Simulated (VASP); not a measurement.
**BN: elastic constants with r2SCAN**

Crystal: BN.

```xyz
4
Lattice="2.5009 0.0000 0.0000 -1.2505 2.1659 0.0000 0.0000 0.0000 6.8721" Properties=species:S:1:pos:R:3 pbc="T T T"
B     0.0000    1.4439    1.7180
B     1.2505    0.7220    5.1540
N     0.0000    1.4439    5.1540
N     1.2505    0.7220    1.7180
```

```
Program                   : VASP 6.6.1
Task                      : elastic constants
Functional                : r2SCAN
Potentials or basis       : VASP PAW PBE potentials, release 64 (B, N)
Cutoff                    : 660 eV
k mesh                    : 10 × 10 × 4
Occupations               : gaussian, width 0.01 eV
Spin                      : no spin polarisation
Dipole correction         : no
Ions in elastic constants : relaxed
Further INCAR settings    : ALGO = Normal; EDIFF = 1e-08; NBANDS = 16; IBRION = 6; POTIM = 0.015; NSW = 1; ISIF = 3
```

```yaml
Voigt_bulk_modulus: 242 GPa
Highest_phonon_frequency_at_Γ_LO-TO_splitting_left_out: 1365 cm⁻¹
```

Phonon frequencies in cm⁻¹ (negative: imaginary):
```tsv
q point	frequencies
(0.000, 0.000, 0.000)	0 0 0 41 41 95 774 825 1365 1365 1365 1365
```

Elastic tensor in Voigt notation (GPa, in the Cartesian axes of the cell as first typed):
```
884 193   1   0   0   0
193 884   1   0   0   0
  1   1  21   0   0   0
  0   0   0   4   0   0
  0   0   0   0   4   0
  0   0   0   0   0 346
```

Clamped-ion elastic tensor (GPa):
```
916 162   1   0   0   0
162 916   1   0   0   0
  1   1  21   0   0   0
  0   0   0   4   0   0
  0   0   0   0   4   0
  0   0   0   0   0 377
```

It took 12 min on 4 MPI ranks on Intel(R) Xeon(R) 6975P-C (Granite Rapids), with other jobs on the host, peak memory 0.37 GiB a rank.

Caveat: the PAW data sets were made with another functional, which shifts forces and pressure a little.
